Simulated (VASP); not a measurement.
# InRh in VASP: single point with PBE

Aim: the single point of InRh with PBE.

All numbers are computed with VASP 6.6.1; they aren't measurements. Logs are shortened: lines on timing, memory, paths and dates and some standing lists are left out, and cuts for length are marked.

## Step 1: The cell of the first run

The cell holds a slab with vacuum, 8 atoms: a = 3.196 Å, b = 3.196 Å, c = 26.186 Å, α = 90.00°, β = 90.00°, γ = 90.00°.

## Step 2: Single point, PBE

INCAR

```
SYSTEM = InRh
PREC     = Accurate       ! precision mode
ENCUT    = 400            ! plane-wave cutoff, eV
EDIFF    = 1E-6           ! SCF threshold, eV
ISMEAR   = -1             ! smearing method
SIGMA    = 0.05           ! smearing width, eV
LREAL    = .FALSE.        ! projectors in reciprocal space
LASPH    = .TRUE.         ! aspherical terms in the spheres
NELM     = 120            ! most SCF steps
ALGO     = Normal         ! electronic algorithm
ISIF     = 2              ! what is computed and relaxed
LWAVE    = .FALSE.        ! write WAVECAR
LCHARG   = .FALSE.        ! write CHGCAR
LDIPOL   = .TRUE.       
IDIPOL   = 3            
DIPOL    = 0.5 0.5 0.500
GGA      = PE             ! functional
NBANDS   = 66             ! bands
GGA_COMPAT= .FALSE.      
NELMDL   = -8
```

KPOINTS

```
regular mesh
0
G
  8 8 1
  0 0 0
```

POSCAR

```
InRh
1.0
    3.1960000000      0.0000000000      0.0000000000
    0.0000000000      3.1960000000      0.0000000000
    0.0000000000      0.0000000000     26.1860000000
In Rh
4 4
Direct
    0.5000000000      0.5000000000      0.2864125869
    0.5000000000      0.5000000000      0.4084625372
    0.5000000000      0.5000000000      0.5305124876
    0.5000000000      0.5000000000      0.6525624379
    0.0000000000      0.0000000000      0.3474375621
    0.0000000000      0.0000000000      0.4694875124
    0.0000000000      0.0000000000      0.5915374628
    0.0000000000      0.0000000000      0.7135874131
```

Potentials or basis: VASP PAW PBE potentials, release 64 (In_d, Rh_pv).

Command:

```console
cat potpaw_PBE.64/In_d/POTCAR potpaw_PBE.64/Rh_pv/POTCAR > POTCAR
mpirun -np 1 vasp_std > vasp.out
```

OUTCAR:

```text
SYSTEM = InRh
   PREC = Accurate
   ENCUT = 400
   EDIFF = 1E-6
   ISMEAR = -1
   LREAL = .FALSE.
   LASPH = .TRUE.
   NELM = 120
   ISIF = 2
   GGA = PE
   NELMDL = -8

 ion  position               nearest neighbor table
   1  0.500  0.500  0.286-   5 2.77   5 2.77   5 2.77   5 2.77   2 3.20
   2  0.500  0.500  0.408-   5 2.77   5 2.77   5 2.77   5 2.77   6 2.77   6 2.77   6 2.77   6 2.77
                             1 3.20   3 3.20
   3  0.500  0.500  0.531-   6 2.77   7 2.77   6 2.77   7 2.77   6 2.77   7 2.77   6 2.77   7 2.77
                             4 3.20   2 3.20
   4  0.500  0.500  0.653-   7 2.77   7 2.77   7 2.77   7 2.77   8 2.77   8 2.77   8 2.77   8 2.77
                             3 3.20
   5  0.000  0.000  0.347-   2 2.77   2 2.77   2 2.77   2 2.77   1 2.77   1 2.77   1 2.77   1 2.77
                             6 3.20
   6  0.000  0.000  0.469-   2 2.77   3 2.77   2 2.77   3 2.77   2 2.77   3 2.77   2 2.77   3 2.77
                             5 3.20   7 3.20
   7  0.000  0.000  0.592-   4 2.77   4 2.77   4 2.77   4 2.77   3 2.77   3 2.77   3 2.77   3 2.77
                             8 3.20   6 3.20
   8  0.000  0.000  0.714-   4 2.77   4 2.77   4 2.77   4 2.77   7 3.20

  LATTYP: Found a simple tetragonal cell.
 ALAT       =     3.1960000000
 C/A-ratio  =     8.1933667084

  Lattice vectors:

 A1 = (   3.1960000000,   0.0000000000,   0.0000000000)
 A2 = (   0.0000000000,   3.1960000000,   0.0000000000)
 A3 = (   0.0000000000,   0.0000000000,  26.1860000000)

Analysis of symmetry for initial positions (statically):
=====================================================================
 Subroutine PRICEL returns:
 Original cell was already a primitive cell.

 Routine SETGRP: Setting up the symmetry group for a
 simple tetragonal supercell.

 Subroutine GETGRP returns: Found  8 space group operations
 (whereof  8 operations were pure point group operations)
 out of a pool of 16 trial point group operations.

The static configuration has the point symmetry C_4v.

Analysis of symmetry for dynamics (positions and initial velocities):
=====================================================================
 Subroutine PRICEL returns:
 Original cell was already a primitive cell.

 Routine SETGRP: Setting up the symmetry group for a
 simple tetragonal supercell.

 Subroutine GETGRP returns: Found  8 space group operations
 (whereof  8 operations were pure point group operations)
 out of a pool of 16 trial point group operations.

The dynamic configuration has the point symmetry C_4v.

 Subroutine INISYM returns: Found  8 space group operations
 (whereof  8 operations are pure point group operations),
 and found     1 'primitive' translations

----------------------------------------------------------------------------------------

                                     Primitive cell

  volume of cell :     267.4747

  direct lattice vectors                    reciprocal lattice vectors
     3.196000000  0.000000000  0.000000000     0.312891114  0.000000000  0.000000000
     0.000000000  3.196000000  0.000000000     0.000000000  0.312891114  0.000000000
     0.000000000  0.000000000 26.186000000     0.000000000  0.000000000  0.038188345

  length of vectors
     3.196000000  3.196000000 26.186000000     0.312891114  0.312891114  0.038188345

  position of ions in fractional coordinates (direct lattice)
     0.500000000  0.500000000  0.286412587
     0.500000000  0.500000000  0.408462537
     0.500000000  0.500000000  0.530512488
     0.500000000  0.500000000  0.652562438
     0.000000000  0.000000000  0.347437562
     0.000000000  0.000000000  0.469487512
     0.000000000  0.000000000  0.591537463
     0.000000000  0.000000000  0.713587413

  ion indices of the primitive-cell ions
   primitive index   ion index
                 1           1
                 2           2
                 3           3
                 4           4
                 5           5
                 6           6
                 7           7
                 8           8

----------------------------------------------------------------------------------------

 KPOINTS: regular mesh

Automatic generation of k-mesh.
 Grid dimensions read from file:
 generate k-points for:    8    8    1

 Generating k-lattice:

  Cartesian coordinates                     Fractional coordinates (reciprocal lattice)
     0.039111389  0.000000000  0.000000000     0.125000000  0.000000000  0.000000000
     0.000000000  0.039111389  0.000000000     0.000000000  0.125000000  0.000000000
     0.000000000  0.000000000  0.038188345     0.000000000  0.000000000  1.000000000

  Length of vectors
     0.039111389  0.039111389  0.038188345

  Shift w.r.t. Gamma in fractional coordinates (k-lattice)
     0.000000000  0.000000000  0.000000000

 Subroutine IBZKPT returns following result:
 ===========================================

 Found     15 irreducible k-points:

 Following reciprocal coordinates:
            Coordinates               Weight
  0.000000  0.000000  0.000000      1.000000
  0.125000  0.000000  0.000000      4.000000
  0.250000  0.000000  0.000000      4.000000
  0.375000  0.000000  0.000000      4.000000
  0.500000  0.000000  0.000000      2.000000
  0.125000  0.125000  0.000000      4.000000
  0.250000  0.125000  0.000000      8.000000
  0.375000  0.125000  0.000000      8.000000
  0.500000  0.125000  0.000000      4.000000
  0.250000  0.250000  0.000000      4.000000
  0.375000  0.250000  0.000000      8.000000
  0.500000  0.250000  0.000000      4.000000
  0.375000  0.375000  0.000000      4.000000
  0.500000  0.375000  0.000000      4.000000
  0.500000  0.500000  0.000000      1.000000
   k-points           NKPTS =     15   k-points in BZ     NKDIM =     15   number of bands    NBANDS=     66
   number of dos      NEDOS =    301   number of ions     NIONS =      8
   total plane-waves  NPLWV = 103680
   dimension x,y,z NGX =    24 NGY =   24 NGZ =  180
   dimension x,y,z NGXF=    48 NGYF=   48 NGZF=  360
   ions per type =               4   4
   NGX,Y,Z   is equivalent  to a cutoff of  12.48, 12.48, 11.43 a.u.
   NGXF,Y,Z  is equivalent  to a cutoff of  24.97, 24.97, 22.86 a.u.
 SYSTEM =  InRh
   PREC   = accura    normal or accurate (medium, high low for compatibility)
   ISTART =      0    job   : 0-new  1-cont  2-samecut
   ICHARG =      2    charge: 1-file 2-atom 10-const
   ISPIN  =      1    spin polarized calculation?
   LNONCOLLINEAR =      F non collinear calculations
   LSORBIT =      F    spin-orbit coupling
   LASPH  =      T    aspherical Exc in radial PAW
   ENCUT  =  400.0 eV  29.40 Ry    5.42 a.u.   5.21  5.21 42.70*2*pi/ulx,y,z
   NELM   =    120;   NELMIN=  2; NELMDL= -8     # of ELM steps
   EDIFF  = 0.1E-05   stopping-criterion for ELM
   LREAL  =      F    real-space projection
   EDIFFG = 0.1E-04   stopping-criterion for IOM
   NSW    =      0    number of steps for IOM
   IBRION =     -1    ionic relax: 0-MD 1-quasi-New 2-CG
   NFREE  =      0    steps in history (QN), initial steepest desc. (CG)
   ISIF   =      2    stress and relaxation
   ISYM   =      2    0-nonsym 1-usesym 2-fastsym
   POTIM  = 0.5000    time-step for ionic-motion
   TEBEG  =    0.0;   TEEND  =   0.0 temperature during run
   PSTRESS=    0.0 pullay stress
   NELECT =     112.0000    total number of electrons
   NUPDOWN=      -1.0000    fix difference up-down
   EMIN   =  10.00;   EMAX   =-10.00  energy-range for DOS
   EFERMI =   0.00;   METHOD = LEGACY
   ISMEAR =    -1;   SIGMA  =   0.05  broadening in eV -4-tet -1-fermi 0-gaus
   EFERMI_NEDOS =   21; number of points for ismear=-14 and -15
   IALGO  =     38    algorithm
   IMIX   =      4    mixing-type and parameters
     AMIX     =   0.40;   BMIX     =  1.00
     AMIX_MAG =   1.60;   BMIX_MAG =  1.00
  volume/ion in A,a.u.               =      33.43       225.63
  Fermi-wavevector in a.u.,A,eV,Ry     =   1.224766  2.314473 20.409457  1.500053
  Thomas-Fermi vector in A             =   2.359829
   LORBIT       =      0    0 simple, 1 ext, 2 COOP (PROOUT), +10 PAW based schemes
   GGA     = PE    functional components
   LHFCALC =     F    Hartree Fock is set to
   AEXX    =    0.0000 exact exchange contribution
   IVDW    =     0    specifies the selected vdW correction
   LEPSILON=     F    determine dielectric tensor
   LRPA    =     F    only Hartree local field effects (RPA)
 non-spin polarized calculation
  energy-cutoff  :      400.00
  volume of cell :      267.47
 maximum number of plane-waves:      4928
 NGX is ok and might be reduce to    24
   NGX = 11   NGY = 11   NGZ = 85

 dipolmoment           0.000000      0.000000     -0.004820 electrons x Angstroem

 number of electron     112.0000006 magnetization

 dipolmoment           0.000000      0.000000      0.033188 electrons x Angstroem

 Free energy of the ion-electron system (eV)
  ---------------------------------------------------
  ext. energy  EPLUGINS =         0.00000000
  ---------------------------------------------------
  free energy    TOTEN  =       -39.85727779 eV

  energy without entropy =      -39.79344877  energy(sigma->0) =      -39.82536328

 E-fermi :   3.4674     XC(G=0):  -7.0634

 val. band max:        3.4638244693   @ k =   0.3750   0.2500   0.0000
 cond. band min:       3.4792944201   @ k =   0.5000   0.2500   0.0000
 fundamental gap:      0.0154699508
 Fermi energy:         3.4674316832

 k-point     1 :       0.0000    0.0000    0.0000
  band No.  band energies     occupation
      1     -42.6285      2.00000
      2     -42.6285      2.00000
      3     -42.6078      2.00000
      4     -42.5883      2.00000
      5     -42.5883      2.00000
      6     -42.5734      2.00000
[... 58 lines left out ...]
     65       8.5801      0.00000
     66       9.1849      0.00000

 k-point     2 :       0.1250    0.0000    0.0000
  band No.  band energies     occupation
      1     -42.6380      2.00000
      2     -42.6277      2.00000
      3     -42.6068      2.00000
      4     -42.5978      2.00000
      5     -42.5875      2.00000
      6     -42.5726      2.00000
[... 58 lines left out ...]
     65       8.3948      0.00000
     66       9.1255      0.00000

 k-point     3 :       0.2500    0.0000    0.0000
  band No.  band energies     occupation
      1     -42.6616      2.00000
      2     -42.6257      2.00000
      3     -42.6212      2.00000
      4     -42.6042      2.00000
      5     -42.5855      2.00000
      6     -42.5706      2.00000
[... 817 lines left out ...]
     65       7.6016      0.00000
     66       7.9130      0.00000

 k-point    15 :       0.5000    0.5000    0.0000
  band No.  band energies     occupation
      1     -42.6882      2.00000
      2     -42.6882      2.00000
      3     -42.6478      2.00000
      4     -42.6478      2.00000
      5     -42.5953      2.00000
      6     -42.5619      2.00000
[... 58 lines left out ...]
     65       7.3962      0.00000
     66       7.3962      0.00000

------------------------ aborting loop because EDIFF is reached ----------------------------------------

 vacuum level on the upper side and lower side of the slab       (xc-potential included)         0.124        -0.448

  FORCE on cell =-STRESS in cart. coord.  units (eV):
  Direction    XX          YY          ZZ          XY          YZ          ZX
  --------------------------------------------------------------------------------------
  -------------------------------------------------------------------------------------
  Total        1.1495458      1.1495458      3.2236464      0.0000000      0.0000000      0.0000000
  in kB        6.8857963      6.8857963     19.3096889      0.0000000      0.0000000      0.0000000
  external PRESSURE =      11.0270938 kB  Pullay stress =       0.0000000 kB

 VOLUME and BASIS-vectors are now :
 -----------------------------------------------------------------------------
  energy-cutoff  :      400.00
  volume of cell :      267.47
      direct lattice vectors                 reciprocal lattice vectors
     3.196000000  0.000000000  0.000000000     0.312891114  0.000000000  0.000000000
     0.000000000  3.196000000  0.000000000     0.000000000  0.312891114  0.000000000
     0.000000000  0.000000000 26.186000000     0.000000000  0.000000000  0.038188345

 POSITION                                       TOTAL-FORCE (eV/Angst)
 -----------------------------------------------------------------------------------
      1.59800      1.59800      7.50000        -0.000000      0.000000     -0.611806
      1.59800      1.59800     10.69600         0.000000      0.000000      0.060906
      1.59800      1.59800     13.89200        -0.000000     -0.000000      0.111684
      1.59800      1.59800     17.08800        -0.000000      0.000000      1.503060
      0.00000      0.00000      9.09800        -0.000000      0.000000     -0.032803
      0.00000      0.00000     12.29400        -0.000000      0.000000      0.103355
      0.00000      0.00000     15.49000        -0.000000      0.000000     -0.220714
      0.00000      0.00000     18.68600        -0.000000      0.000000     -0.913684
 -----------------------------------------------------------------------------------
    total drift:                                0.000000     -0.000000      0.000564

  FREE ENERGIE OF THE ION-ELECTRON SYSTEM (eV)
  ---------------------------------------------------
  free  energy   TOTEN  =       -39.8572777927 eV

  energy  without entropy=      -39.7934487718  energy(sigma->0) =      -39.82536328

 vacuum level on the upper side and lower side of the slab         7.827         7.237
```

Wall time 7.4 min (1 thread of Intel Xeon 8481C, shared host); peak memory 0.38 GiB.

Results:

```
Free energy            : -39.8573 eV
Largest force          : 1.503 eV/Å
Band gap on the k mesh : zero (bands 56 and 57 overlap by 0.71 eV)
```

Forces in eV/Å, atoms in the order of the input:
```
In   0.000  0.000 -0.612
In   0.000  0.000  0.061
In   0.000  0.000  0.112
In   0.000  0.000  1.503
Rh   0.000  0.000 -0.033
Rh   0.000  0.000  0.103
Rh   0.000  0.000 -0.221
Rh   0.000  0.000 -0.914
```

Caveat: spin-orbit coupling is left out, which moves the levels of the heavy elements.
